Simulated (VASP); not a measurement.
# H2 in VASP: single point with PBEsol

Aim: the single point of H2 with PBEsol.

Everything below comes from runs of VASP 6.6.1. Logs are shortened: lines on timing, memory, paths and dates and some standing lists are left out, and cuts for length are marked.

### Step 1. The cell of the first run

The cell holds a molecule in a box, 2 atoms: a = 10.000 Å, b = 10.300 Å, c = 10.600 Å, α = 90.00°, β = 90.00°, γ = 90.00°.

### Step 2. Single point, PBEsol

INCAR reads:

```
PREC = Accurate ; ENCUT = 400
EDIFF = 1E-6 ; ISMEAR = 0
SIGMA = 0.01 ; LREAL = False
LASPH = True ; NELM = 120
ALGO = Normal ; ISIF = 2
LWAVE = False ; LCHARG = False
GGA = PS ; NBANDS = 8
GGA_COMPAT = False ; NELMDL = -8
```

KPOINTS reads:

```
Automatic mesh
0
Gamma
  1 1 1
```

POSCAR reads:

```
H
1.0
   10.0000000000      0.0000000000      0.0000000000
    0.0000000000     10.3000000000      0.0000000000
    0.0000000000      0.0000000000     10.6000000000
H
2
Direct
    0.5000000000      0.4854368932      0.4340433208
    0.5000000000      0.4854368932      0.5093529057
```

Potentials or basis: VASP PAW PBE potentials, release 64 (H).

The run is started by

```
$ cat potpaw_PBE.64/H/POTCAR > POTCAR
$ mpirun -np 1 vasp_gam > vasp.out
```

OUTCAR:

```text
PREC = Accurate
   ENCUT = 400
   EDIFF = 1E-6
   ISMEAR = 0
   LREAL = False
   LASPH = True
   NELM = 120
   ISIF = 2
   GGA = PS
   NELMDL = -8

 ion  position               nearest neighbor table
   1  0.500  0.485  0.434-   2 0.80
   2  0.500  0.485  0.509-   1 0.80

  LATTYP: Found a simple orthorhombic cell.
 ALAT       =    10.0000000000
 B/A-ratio  =     1.0300000000
 C/A-ratio  =     1.0600000000

  Lattice vectors:

 A1 = (  10.0000000000,   0.0000000000,   0.0000000000)
 A2 = (   0.0000000000,  10.3000000000,   0.0000000000)
 A3 = (   0.0000000000,   0.0000000000,  10.6000000000)

Analysis of symmetry for initial positions (statically):
=====================================================================
 Subroutine PRICEL returns:
 Original cell was already a primitive cell.

 Routine SETGRP: Setting up the symmetry group for a
 simple orthorhombic supercell.

 Subroutine GETGRP returns: Found  8 space group operations
 (whereof  2 operations were pure point group operations)
 out of a pool of  8 trial point group operations.

The static configuration has the point symmetry C_1h.
 The point group associated with its full space group is D_2h.

Analysis of symmetry for dynamics (positions and initial velocities):
=====================================================================
 Subroutine PRICEL returns:
 Original cell was already a primitive cell.

 Routine SETGRP: Setting up the symmetry group for a
 simple orthorhombic supercell.

 Subroutine GETGRP returns: Found  8 space group operations
 (whereof  2 operations were pure point group operations)
 out of a pool of  8 trial point group operations.

The dynamic configuration has the point symmetry C_1h.
 The point group associated with its full space group is D_2h.

 Subroutine INISYM returns: Found  8 space group operations
 (whereof  2 operations are pure point group operations),
 and found     1 'primitive' translations

----------------------------------------------------------------------------------------

                                     Primitive cell

  volume of cell :    1091.8000

  direct lattice vectors                    reciprocal lattice vectors
    10.000000000  0.000000000  0.000000000     0.100000000  0.000000000  0.000000000
     0.000000000 10.300000000  0.000000000     0.000000000  0.097087379  0.000000000
     0.000000000  0.000000000 10.600000000     0.000000000  0.000000000  0.094339623

  length of vectors
    10.000000000 10.300000000 10.600000000     0.100000000  0.097087379  0.094339623

  position of ions in fractional coordinates (direct lattice)
     0.500000000  0.485436893  0.434043321
     0.500000000  0.485436893  0.509352906

  ion indices of the primitive-cell ions
   primitive index   ion index
                 1           1
                 2           2

----------------------------------------------------------------------------------------

 KPOINTS: Automatic mesh

Automatic generation of k-mesh.
 Grid dimensions read from file:
 generate k-points for:    1    1    1

 Generating k-lattice:

  Cartesian coordinates                     Fractional coordinates (reciprocal lattice)
     0.100000000  0.000000000  0.000000000     1.000000000  0.000000000  0.000000000
     0.000000000  0.097087379  0.000000000     0.000000000  1.000000000  0.000000000
     0.000000000  0.000000000  0.094339623     0.000000000  0.000000000  1.000000000

  Length of vectors
     0.100000000  0.097087379  0.094339623

  Shift w.r.t. Gamma in fractional coordinates (k-lattice)
     0.000000000  0.000000000  0.000000000

 Subroutine IBZKPT returns following result:
 ===========================================

 Found      1 irreducible k-points:

 Following reciprocal coordinates:
            Coordinates               Weight
  0.000000  0.000000  0.000000      1.000000
   k-points           NKPTS =      1   k-points in BZ     NKDIM =      1   number of bands    NBANDS=      8
   number of dos      NEDOS =    301   number of ions     NIONS =      2
   total plane-waves  NPLWV = 343000
   dimension x,y,z NGX =    70 NGY =   70 NGZ =   70
   dimension x,y,z NGXF=   140 NGYF=  140 NGZF=  140
   ions per type =               2
   NGX,Y,Z   is equivalent  to a cutoff of  11.64, 11.30, 10.98 a.u.
   NGXF,Y,Z  is equivalent  to a cutoff of  23.27, 22.60, 21.96 a.u.
 SYSTEM =  unknown system
   PREC   = accura    normal or accurate (medium, high low for compatibility)
   ISTART =      0    job   : 0-new  1-cont  2-samecut
   ICHARG =      2    charge: 1-file 2-atom 10-const
   ISPIN  =      1    spin polarized calculation?
   LNONCOLLINEAR =      F non collinear calculations
   LSORBIT =      F    spin-orbit coupling
   LASPH  =      T    aspherical Exc in radial PAW
   ENCUT  =  400.0 eV  29.40 Ry    5.42 a.u.  16.31 16.80 17.29*2*pi/ulx,y,z
   NELM   =    120;   NELMIN=  2; NELMDL= -8     # of ELM steps
   EDIFF  = 0.1E-05   stopping-criterion for ELM
   LREAL  =      F    real-space projection
   EDIFFG = 0.1E-04   stopping-criterion for IOM
   NSW    =      0    number of steps for IOM
   IBRION =     -1    ionic relax: 0-MD 1-quasi-New 2-CG
   NFREE  =      0    steps in history (QN), initial steepest desc. (CG)
   ISIF   =      2    stress and relaxation
   ISYM   =      2    0-nonsym 1-usesym 2-fastsym
   POTIM  = 0.5000    time-step for ionic-motion
   TEBEG  =    0.0;   TEEND  =   0.0 temperature during run
   PSTRESS=    0.0 pullay stress
   NELECT =       2.0000    total number of electrons
   NUPDOWN=      -1.0000    fix difference up-down
   EMIN   =  10.00;   EMAX   =-10.00  energy-range for DOS
   EFERMI =   0.00;   METHOD = LEGACY
   ISMEAR =     0;   SIGMA  =   0.01  broadening in eV -4-tet -1-fermi 0-gaus
   EFERMI_NEDOS =   21; number of points for ismear=-14 and -15
   IALGO  =     38    algorithm
   IMIX   =      4    mixing-type and parameters
     AMIX     =   0.40;   BMIX     =  1.00
     AMIX_MAG =   1.60;   BMIX_MAG =  1.00
  volume/ion in A,a.u.               =     545.90      3683.92
  Fermi-wavevector in a.u.,A,eV,Ry     =   0.200311  0.378532  0.545924  0.040124
  Thomas-Fermi vector in A             =   0.954346
   LORBIT       =      0    0 simple, 1 ext, 2 COOP (PROOUT), +10 PAW based schemes
   GGA     = PS    functional components
   LHFCALC =     F    Hartree Fock is set to
   AEXX    =    0.0000 exact exchange contribution
   IVDW    =     0    specifies the selected vdW correction
   LEPSILON=     F    determine dielectric tensor
   LRPA    =     F    only Hartree local field effects (RPA)
 non-spin polarized calculation
 Gauss-broadening in eV      SIGMA  =   0.01
  energy-cutoff  :      400.00
  volume of cell :     1091.80
 maximum number of plane-waves:      9924
 NGX is ok and might be reduce to    70

 number of electron       2.0000003 magnetization

 Free energy of the ion-electron system (eV)
  ---------------------------------------------------
  ext. energy  EPLUGINS =         0.00000000
  ---------------------------------------------------
  free energy    TOTEN  =        -6.48048463 eV

  energy without entropy =       -6.48048463  energy(sigma->0) =       -6.48048463

 E-fermi :  -9.8609     XC(G=0):  -0.3485

 val. band max:       -9.9278289014   @ k =   0.0000   0.0000   0.0000
 cond. band min:      -0.1448353726   @ k =   0.0000   0.0000   0.0000
 fundamental gap:      9.7829935287
 Fermi energy:        -9.8608594019

 k-point     1 :       0.0000    0.0000    0.0000
  band No.  band energies     occupation
      1      -9.9278      2.00000
      2      -0.1448      0.00000
      3       0.2667      0.00000
      4       0.9286      0.00000
      5       0.9878      0.00000
      6       1.2250      0.00000
      7       1.3019      0.00000
      8       1.3910      0.00000

------------------------ aborting loop because EDIFF is reached ----------------------------------------

  FORCE on cell =-STRESS in cart. coord.  units (eV):
  Direction    XX          YY          ZZ          XY          YZ          ZX
  --------------------------------------------------------------------------------------
  -------------------------------------------------------------------------------------
  Total       -0.1079440     -0.1104315     -1.0461540     -0.0000000     -0.0000000      0.0000000
  in kB       -0.1584040     -0.1620543     -1.5351935     -0.0000000     -0.0000000      0.0000000
  external PRESSURE =      -0.6185506 kB  Pullay stress =       0.0000000 kB

 VOLUME and BASIS-vectors are now :
 -----------------------------------------------------------------------------
  energy-cutoff  :      400.00
  volume of cell :     1091.80
      direct lattice vectors                 reciprocal lattice vectors
    10.000000000  0.000000000  0.000000000     0.100000000  0.000000000  0.000000000
     0.000000000 10.300000000  0.000000000     0.000000000  0.097087379  0.000000000
     0.000000000  0.000000000 10.600000000     0.000000000  0.000000000  0.094339623

 POSITION                                       TOTAL-FORCE (eV/Angst)
 -----------------------------------------------------------------------------------
      5.00000      5.00000      4.60086         0.000000      0.000000      1.137730
      5.00000      5.00000      5.39914         0.000000      0.000000     -1.137730
 -----------------------------------------------------------------------------------
    total drift:                                0.000000     -0.000003      0.000003

  FREE ENERGIE OF THE ION-ELECTRON SYSTEM (eV)
  ---------------------------------------------------
  free  energy   TOTEN  =        -6.4804846335 eV

  energy  without entropy=       -6.4804846335  energy(sigma->0) =       -6.48048463
```

It took 39 s on 1 thread of AMD EPYC (Zen 3), shared host; peak memory 0.58 GiB.

What came out:

| Item | Value |
| --- | --- |
| Free energy | -6.4805 eV |
| Largest force | 1.138 eV/Å |
| Gap between the frontier levels | 9.78 eV |

Forces in eV/Å, atoms in the order of the input:
```
H    0.000  0.000  1.138
H    0.000  0.000 -1.138
```

Levels at points of the mesh, in eV from the valence-band top:
| k point | band 1 | band 2 | band 3 | band 4 |
| --- | --- | --- | --- | --- |
| (0.00, 0.00, 0.00) | 0.00 | 9.78 | 10.19 | 10.86 |

Caveat: the PAW data sets were made with another functional, which shifts forces and pressure a little.
